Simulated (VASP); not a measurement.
Set up this calculation in VASP 6.6.1, as the native input.

| Quantity | Value |
| --- | --- |
| Task | single point |
| Functional | LDA |
| Potentials or basis | VASP PAW LDA potentials, release 64 (Si) |
| Cutoff | 400 eV |
| k mesh | 2 × 2 × 2 |
| Occupations | fermi-dirac, width 0.02 eV |
| Spin | no spin polarisation |
| Dipole correction | no |
| Further INCAR settings | ALGO = Normal; EDIFF = 1e-06; NBANDS = 48 |

The structure of Si (a cell with a defect) lies in POSCAR:

```
Si
1.0
    0.0000000000      5.4300000000      5.4300000000
    5.4300000000      0.0000000000      5.4300000000
    5.4300000000      5.4300000000      0.0000000000
Si
17
Direct
    0.5519060773     -0.2609116022     -0.1427163904
    0.0931583794      0.4483701657     -0.1928453039
    0.1353775322     -0.1572191529      0.4478268877
    0.4210128913      0.5015469613      0.2432780847
    0.0175138122      0.7000736648      0.2900552486
    0.4511141805      0.3355709024      0.5942817680
   -0.0848158379      0.8260128913      0.8364180479
   -0.5442357274      0.6518047882      1.6567587477
    0.2219429098      0.0482596685     -0.2530478821
    0.7106261510     -0.0078637201     -0.3738121547
    0.5400092081      0.0387384899      0.3868968692
    0.9505156538      0.0843278085      0.1587661142
    0.4468968692      0.2554972376      0.0583701657
    0.7801289134      0.2149355433     -0.1334254144
   -0.0980202578      0.4810773481      0.6376151013
    0.2011049724      0.6226887661      0.9932965009
    0.4636003683      0.9588305709      0.0442817680
```

The input as run:

INCAR

```
SYSTEM = Si
PREC     = Accurate       ! precision mode
ENCUT    = 400            ! plane-wave cutoff, eV
EDIFF    = 1E-6           ! SCF threshold, eV
ISMEAR   = -1             ! smearing method
SIGMA    = 0.02           ! smearing width, eV
LREAL    = .FALSE.        ! projectors in reciprocal space
LASPH    = .TRUE.         ! aspherical terms in the spheres
NELM     = 120            ! most SCF steps
ALGO     = Normal         ! electronic algorithm
ISIF     = 2              ! what is computed and relaxed
LWAVE    = .FALSE.        ! write WAVECAR
LCHARG   = .FALSE.        ! write CHGCAR
GGA      = CA             ! functional
NBANDS   = 48             ! bands
GGA_COMPAT= .FALSE.
```

KPOINTS

```
Automatic mesh
0
G
  2 2 2
  0 0 0
```

Potentials or basis: VASP PAW LDA potentials, release 64 (Si).

Run with:

```bash
$ cat potpaw_LDA.64/Si/POTCAR > POTCAR
$ mpirun -np 1 vasp_std > vasp.out
```

It gave:

```
Pressure               : -2.1 GPa
Largest force          : 2.488 eV/Å
Band gap on the k mesh : zero (bands 34 and 35 overlap by 0.07 eV)
```

Caveat: the k points lie up to 0.50 Å⁻¹ apart; the atoms stand as in a frame of molecular dynamics.

It took 2.3 min on 1 thread of Intel(R) Xeon(R) Processor (Emerald Rapids) (shared host), peak memory 0.27 GiB.
